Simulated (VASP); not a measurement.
# CoNiO2 (R-3m) in VASP: single point with r2SCAN+U

Aim: the single point of CoNiO2 with r2SCAN+U.

Everything below comes from runs of VASP 6.6.1. Logs are shortened: lines on timing, memory, paths and dates and some standing lists are left out, and cuts for length are marked.

### Step 1. The cell of the first run

The structure is trigonal, space group R-3m (No. 166). The conventional cell has a = 2.893 Å, b = 2.893 Å, c = 17.437 Å, α = 90.00°, β = 90.00°, γ = 120.00°. Within 2.6 Å of Co (site symmetry -3m) lie 6 O at 1.95 Å. Within 2.5 Å of Ni (site symmetry -3m) lie 2 O at 1.91 Å. Within 2.5 Å of O (site symmetry 3m) lie 1 Ni at 1.91 Å and 3 Co at 1.95 Å.

### Step 2. Single point, r2SCAN+U, collinear spin, ferromagnetic start

POSCAR

```
CoNiO2
1.0
    1.4464546487      0.8351109808      5.8123683671
   -1.4464546487      0.8351109808      5.8123683671
    0.0000000000     -1.6702219616      5.8123683671
Co Ni O
1 1 2
Direct
    0.5000000000      0.5000000000      0.5000000000
    0.0000000000      0.0000000000      0.0000000000
    0.1094347960      0.1094347960      0.1094347960
    0.8905652040      0.8905652040      0.8905652040
```

INCAR.step1

```
ALGO     = Normal         # electronic algorithm
EDIFF    = 1E-5           # SCF threshold, eV
ENCUT    = 660            # plane-wave cutoff, eV
GGA      = PE             # functional
GGA_COMPAT= F            
ISMEAR   = 0              # smearing method
ISPIN    = 2              # spin polarisation
LASPH    = T              # aspherical terms in the spheres
LCHARG   = F              # write CHGCAR
LDAU     = T              # DFT+U
LDAUJ    = 0 0 0        
LDAUL    = 2 2 -1         # shell
LDAUTYPE = 2            
LDAUU    = 3.32 6.2 0     # U, eV
LMAXMIX  = 4              # l up to which the mixer works
LREAL    = F              # projectors in reciprocal space
LWAVE    = T              # write WAVECAR
MAGMOM   = 3 2 0 0        # initial moments
NBANDS   = 28             # bands
NELM     = 200            # most SCF steps
PREC     = Accurate       # precision mode
SIGMA    = 0.1            # smearing width, eV
```

INCAR.step2

```
ALGO     = Normal         # electronic algorithm
EDIFF    = 1E-6           # SCF threshold, eV
ENCUT    = 660            # plane-wave cutoff, eV
GGA_COMPAT= F            
ISIF     = 2              # what is computed and relaxed
ISMEAR   = 0              # smearing method
ISPIN    = 2              # spin polarisation
ISTART   = 1            
LASPH    = T              # aspherical terms in the spheres
LCHARG   = F              # write CHGCAR
LDAU     = T              # DFT+U
LDAUJ    = 0 0 0        
LDAUL    = 2 2 -1         # shell
LDAUPRINT= 1            
LDAUTYPE = 2            
LDAUU    = 3.32 6.2 0     # U, eV
LMAXMIX  = 4              # l up to which the mixer works
LMIXTAU  = T            
LORBIT   = 11             # projections on sites
LREAL    = F              # projectors in reciprocal space
LWAVE    = F              # write WAVECAR
MAGMOM   = 3 2 0 0        # initial moments
METAGGA  = R2SCAN         # meta-GGA
NBANDS   = 28             # bands
NELM     = 200            # most SCF steps
PREC     = Accurate       # precision mode
SIGMA    = 0.1            # smearing width, eV
```

KPOINTS

```
k-points
0
Gamma
  6 6 6
```

Potentials or basis: VASP PAW PBE potentials, release 64 (Co, Ni, O).

Started as:

```bash
> cat potpaw_PBE.64/Co/POTCAR potpaw_PBE.64/Ni/POTCAR potpaw_PBE.64/O/POTCAR > POTCAR
> cp INCAR.step1 INCAR
> mpirun -np 1 vasp_std > vasp.out
> cp INCAR.step2 INCAR
> mpirun -np 1 vasp_std > vasp.out
```

OUTCAR:

```text
EDIFF = 1E-6
   ENCUT = 660
   ISIF = 2
   ISMEAR = 0
   ISPIN = 2
   ISTART = 1
   LASPH = T
   LORBIT = 11
   LREAL = F
   METAGGA = R2SCAN
   NELM = 200
   PREC = Accurate

 ion  position               nearest neighbor table
   1  0.500  0.500  0.500-   3 1.95   3 1.95   4 1.95   4 1.95   3 1.95   4 1.95
   2  0.000  0.000  0.000-   3 1.91   4 1.91
   3  0.109  0.109  0.109-   2 1.91   1 1.95   1 1.95   1 1.95
   4  0.891  0.891  0.891-   2 1.91   1 1.95   1 1.95   1 1.95

  LATTYP: Found a trigonal (rhomboedric) cell.
 ALAT       =     6.0475836030
 COS(alpha) =     0.8855868673

  Lattice vectors:

 A1 = (   1.4464546487,   0.8351109808,   5.8123683671)
 A2 = (  -1.4464546487,   0.8351109808,   5.8123683671)
 A3 = (   0.0000000000,  -1.6702219616,   5.8123683671)

Analysis of symmetry for initial positions (statically):
=====================================================================
 Subroutine PRICEL returns:
 Original cell was already a primitive cell.

 Routine SETGRP: Setting up the symmetry group for a
 trigonal (rhombohedral) supercell.

 Subroutine GETGRP returns: Found 12 space group operations
 (whereof 12 operations were pure point group operations)
 out of a pool of 12 trial point group operations.

The static configuration has the point symmetry D_3d.

Analysis of symmetry for dynamics (positions and initial velocities):
=====================================================================
 Subroutine PRICEL returns:
 Original cell was already a primitive cell.

 Routine SETGRP: Setting up the symmetry group for a
 trigonal (rhombohedral) supercell.

 Subroutine GETGRP returns: Found 12 space group operations
 (whereof 12 operations were pure point group operations)
 out of a pool of 12 trial point group operations.

The dynamic configuration has the point symmetry D_3d.

Analysis of structural, dynamic, and magnetic symmetry:
=====================================================================
 Subroutine PRICEL returns:
 Original cell was already a primitive cell.

 Routine SETGRP: Setting up the symmetry group for a
 trigonal (rhombohedral) supercell.

 Subroutine GETGRP returns: Found 12 space group operations
 (whereof 12 operations were pure point group operations)
 out of a pool of 12 trial point group operations.

The overall configuration has the point symmetry D_3d.

 Subroutine INISYM returns: Found 12 space group operations
 (whereof 12 operations are pure point group operations),
 and found     1 'primitive' translations

----------------------------------------------------------------------------------------

                                     Primitive cell

  volume of cell :      42.1263

  direct lattice vectors                    reciprocal lattice vectors
     1.446454649  0.835110981  5.812368367     0.345672780  0.199574273  0.057348969
    -1.446454649  0.835110981  5.812368367    -0.345672780  0.199574273  0.057348969
     0.000000000 -1.670221962  5.812368367     0.000000000 -0.399148546  0.057348969

  length of vectors
     6.047583603  6.047583603  6.047583603     0.403247400  0.403247400  0.403247400

  position of ions in fractional coordinates (direct lattice)
     0.500000000  0.500000000  0.500000000
     0.000000000  0.000000000  0.000000000
[... 122 lines left out ...]
   NGX = 25   NGY = 25   NGZ = 25

atom =   1  type =  1  l = 2

 onsite density matrix

spin component  1

  1.0196  0.0000  0.0000 -0.0398  0.0000
  0.0000  1.0336 -0.0000 -0.0000 -0.0398
  0.0000 -0.0000  0.9808 -0.0000  0.0000
 -0.0398 -0.0000 -0.0000  1.0336 -0.0000
  0.0000 -0.0398  0.0000 -0.0000  1.0196

spin component  2

  0.2370  0.0000  0.0000 -0.1496 -0.0000
  0.0000  0.2239 -0.0000  0.0000 -0.1496
  0.0000 -0.0000  0.9699  0.0000  0.0000
 -0.1496  0.0000  0.0000  0.2239 -0.0000
 -0.0000 -0.1496  0.0000 -0.0000  0.2370

 occupancies and eigenvectors

  o =  0.0807  v =  0.0000  0.0000  0.0000  0.0000  0.0000 -0.6915  0.0000  0.0000 -0.7224 -0.0000      0.0000  0.0000  0.0000  0.0000  0.0000  0.0000  0.0000  0.0000  0.0000  0.0000
  o =  0.0807  v =  0.0000  0.0000  0.0000  0.0000  0.0000  0.0000  0.7224 -0.0000 -0.0000  0.6915      0.0000  0.0000  0.0000  0.0000  0.0000  0.0000  0.0000  0.0000  0.0000  0.0000
  o =  0.3803  v =  0.0000  0.0000  0.0000  0.0000  0.0000 -0.7224  0.0000 -0.0000  0.6915  0.0000      0.0000  0.0000  0.0000  0.0000  0.0000  0.0000  0.0000  0.0000  0.0000  0.0000
  o =  0.3803  v =  0.0000  0.0000  0.0000  0.0000  0.0000  0.0000 -0.6915 -0.0000 -0.0000  0.7224      0.0000  0.0000  0.0000  0.0000  0.0000  0.0000  0.0000  0.0000  0.0000  0.0000
  o =  0.9699  v =  0.0000  0.0000  0.0000  0.0000  0.0000  0.0000 -0.0000  1.0000  0.0000  0.0000      0.0000  0.0000  0.0000  0.0000  0.0000  0.0000  0.0000  0.0000  0.0000  0.0000
  o =  0.9808  v =  0.0000 -0.0000  1.0000  0.0000 -0.0000  0.0000  0.0000  0.0000  0.0000  0.0000      0.0000  0.0000  0.0000  0.0000  0.0000  0.0000  0.0000  0.0000  0.0000  0.0000
  o =  0.9862  v = -0.7661  0.0000  0.0000 -0.6427  0.0000  0.0000  0.0000  0.0000  0.0000  0.0000      0.0000  0.0000  0.0000  0.0000  0.0000  0.0000  0.0000  0.0000  0.0000  0.0000
  o =  0.9862  v =  0.0000  0.6427  0.0000  0.0000  0.7661  0.0000  0.0000  0.0000  0.0000  0.0000      0.0000  0.0000  0.0000  0.0000  0.0000  0.0000  0.0000  0.0000  0.0000  0.0000
  o =  1.0670  v = -0.6427 -0.0000  0.0000  0.7661  0.0000  0.0000  0.0000  0.0000  0.0000  0.0000      0.0000  0.0000  0.0000  0.0000  0.0000  0.0000  0.0000  0.0000  0.0000  0.0000
  o =  1.0670  v = -0.0000  0.7661 -0.0000  0.0000 -0.6427  0.0000  0.0000  0.0000  0.0000  0.0000      0.0000  0.0000  0.0000  0.0000  0.0000  0.0000  0.0000  0.0000  0.0000  0.0000

atom =   2  type =  2  l = 2

 onsite density matrix

spin component  1

  0.9551 -0.0000  0.0000  0.0003 -0.0000
 -0.0000  0.9814  0.0000 -0.0000  0.0003
  0.0000  0.0000  0.9418  0.0000  0.0000
  0.0003 -0.0000  0.0000  0.9814  0.0000
 -0.0000  0.0003  0.0000  0.0000  0.9551

spin component  2

  0.9240  0.0000 -0.0000 -0.0022 -0.0000
  0.0000  0.9618 -0.0000 -0.0000 -0.0022
 -0.0000 -0.0000  0.0788 -0.0000  0.0000
 -0.0022 -0.0000 -0.0000  0.9618 -0.0000
 -0.0000 -0.0022  0.0000 -0.0000  0.9240

 occupancies and eigenvectors

  o =  0.0788  v =  0.0000  0.0000  0.0000  0.0000  0.0000  0.0000 -0.0000  1.0000  0.0000 -0.0000      0.0000  0.0000  0.0000  0.0000  0.0000  0.0000  0.0000  0.0000  0.0000  0.0000
  o =  0.9239  v =  0.0000  0.0000  0.0000  0.0000  0.0000  0.9984  0.0000  0.0000  0.0568  0.0001      0.0000  0.0000  0.0000  0.0000  0.0000  0.0000  0.0000  0.0000  0.0000  0.0000
  o =  0.9239  v =  0.0000  0.0000  0.0000  0.0000  0.0000 -0.0001  0.0568  0.0000 -0.0000  0.9984      0.0000  0.0000  0.0000  0.0000  0.0000  0.0000  0.0000  0.0000  0.0000  0.0000
  o =  0.9418  v =  0.0000 -0.0000 -1.0000  0.0000  0.0000  0.0000  0.0000  0.0000  0.0000  0.0000      0.0000  0.0000  0.0000  0.0000  0.0000  0.0000  0.0000  0.0000  0.0000  0.0000
  o =  0.9551  v =  0.9999 -0.0000  0.0000 -0.0109  0.0006  0.0000  0.0000  0.0000  0.0000  0.0000      0.0000  0.0000  0.0000  0.0000  0.0000  0.0000  0.0000  0.0000  0.0000  0.0000
  o =  0.9551  v =  0.0006  0.0109 -0.0000 -0.0000 -0.9999  0.0000  0.0000  0.0000  0.0000  0.0000      0.0000  0.0000  0.0000  0.0000  0.0000  0.0000  0.0000  0.0000  0.0000  0.0000
  o =  0.9619  v =  0.0000  0.0000  0.0000  0.0000  0.0000 -0.0568  0.0000 -0.0000  0.9984 -0.0000      0.0000  0.0000  0.0000  0.0000  0.0000  0.0000  0.0000  0.0000  0.0000  0.0000
  o =  0.9619  v =  0.0000  0.0000  0.0000  0.0000  0.0000 -0.0000 -0.9984  0.0000  0.0000  0.0568      0.0000  0.0000  0.0000  0.0000  0.0000  0.0000  0.0000  0.0000  0.0000  0.0000
  o =  0.9814  v =  0.0109 -0.0000  0.0000  0.9999 -0.0000  0.0000  0.0000  0.0000  0.0000  0.0000      0.0000  0.0000  0.0000  0.0000  0.0000  0.0000  0.0000  0.0000  0.0000  0.0000
  o =  0.9814  v = -0.0000 -0.9999 -0.0000 -0.0000 -0.0109  0.0000  0.0000  0.0000  0.0000  0.0000      0.0000  0.0000  0.0000  0.0000  0.0000  0.0000  0.0000  0.0000  0.0000  0.0000

 number of electron      31.0000001 magnetization       4.9965571

 Free energy of the ion-electron system (eV)
  ---------------------------------------------------
  ext. energy  EPLUGINS =         0.00000000
  ---------------------------------------------------
  free energy    TOTEN  =       -36.56504620 eV

  energy without entropy =      -36.56341555  energy(sigma->0) =      -36.56423088

 E-fermi :   5.3648     XC(G=0): -12.2841

 val. band max:        5.3279323773   @ k =   0.1667   0.1667   0.1667
 cond. band min:       5.6697439255   @ k =   0.3333   0.3333   0.3333
 fundamental gap:      0.3418115483
 Fermi energy:         5.3647580744

 spin component 1

 k-point     1 :       0.0000    0.0000    0.0000
  band No.  band energies     occupation
      1     -15.6092      1.00000
      2     -13.8923      1.00000
      3      -3.3410      1.00000
      4      -3.3410      1.00000
      5      -3.0460      1.00000
      6      -1.4463      1.00000
[... 1433 lines left out ...]
     26      21.9668      0.00000
     27      24.2576      0.00000

 [... further k-points ...]

 [bands above 27 left out]

------------------------ aborting loop because EDIFF is reached ----------------------------------------

  FORCE on cell =-STRESS in cart. coord.  units (eV):
  Direction    XX          YY          ZZ          XY          YZ          ZX
  --------------------------------------------------------------------------------------
  -------------------------------------------------------------------------------------
  Total        2.7254106      2.7254106      0.5752575     -0.0000000     -0.0000000      0.0000000
  in kB      103.6547308    103.6547308     21.8785956     -0.0000000     -0.0000000      0.0000000
  external PRESSURE =      76.3960191 kB  Pullay stress =       0.0000000 kB

 VOLUME and BASIS-vectors are now :
 -----------------------------------------------------------------------------
  energy-cutoff  :      660.00
  volume of cell :       42.13
      direct lattice vectors                 reciprocal lattice vectors
     1.446454649  0.835110981  5.812368367     0.345672780  0.199574273  0.057348969
    -1.446454649  0.835110981  5.812368367    -0.345672780  0.199574273  0.057348969
     0.000000000 -1.670221962  5.812368367     0.000000000 -0.399148546  0.057348969

 POSITION                                       TOTAL-FORCE (eV/Angst)
 -----------------------------------------------------------------------------------
      0.00000      0.00000      8.71855        -0.000000      0.000000      0.000000
      0.00000      0.00000      0.00000         0.000000      0.000000      0.000000
      0.00000      0.00000      1.90823         0.000000     -0.000000     -1.057451
      0.00000      0.00000     15.52888         0.000000      0.000000      1.057451
 -----------------------------------------------------------------------------------
    total drift:                                0.000000      0.000000     -0.000000

  FREE ENERGIE OF THE ION-ELECTRON SYSTEM (eV)
  ---------------------------------------------------
  free  energy   TOTEN  =       -36.5650461972 eV

  energy  without entropy=      -36.5634155540  energy(sigma->0) =      -36.56423088

 total charge

# of ion       s       p       d       tot
------------------------------------------
    1        0.424   0.653   6.947   8.024
    2        0.340   0.295   8.635   9.270
    3        1.562   3.528   0.000   5.090
    4        1.562   3.528   0.000   5.090
--------------------------------------------------
tot          3.888   8.004  15.582  27.473

 magnetization (x)

# of ion       s       p       d       tot
------------------------------------------
    1        0.021   0.025   3.192   3.238
    2        0.058   0.021   0.963   1.042
    3        0.018   0.294   0.000   0.313
    4        0.018   0.294   0.000   0.313
--------------------------------------------------
tot          0.115   0.634   4.155   4.905
```

It took 46 min on 1 thread of Intel Xeon 8259CL, shared host; peak memory 0.64 GiB.

What came out:

```yaml
Free_energy: -36.5650 eV
Pressure: 7.6 GPa
Largest_force: 1.057 eV/Å
Band_gap_on_the_k_mesh: zero (filled and empty bands overlap)
Net_moment: 5.00 μB per cell
Site_moments: Co +3.24; Ni +1.04; O +0.31 μB
Valence_electrons_inside_the_program's_atomic_spheres: Co 8.02; Ni 9.27; O 5.09
```

Forces in eV/Å, atoms in the order of the input:
```
Co   0.000  0.000  0.000
Ni   0.000  0.000  0.000
O    0.000  0.000 -1.057
O    0.000  0.000  1.057
```

Stress tensor (GPa, compression positive):
```
10.37  0.00  0.00
 0.00 10.37  0.00
 0.00  0.00  2.19
```

Eigenvalues of the final occupation matrices:
| site | spin | trace | eigenvalues |
| --- | --- | --- | --- |
| site 1 d | 1 | 5.09 | 0.98 0.99 0.99 1.07 1.07 |
| site 1 d | 2 | 1.89 | 0.08 0.08 0.38 0.38 0.97 |
| site 2 d | 1 | 4.81 | 0.94 0.96 0.96 0.98 0.98 |
| site 2 d | 2 | 3.85 | 0.08 0.92 0.92 0.96 0.96 |

Caveat: the k points lie up to 0.42 Å⁻¹ apart; the PAW data sets were made with another functional, which shifts forces and pressure a little. The state reached can hang on the start; a lower one may exist.

The gap in the log of VASP goes by the Fermi energy; the results here count the filled bands.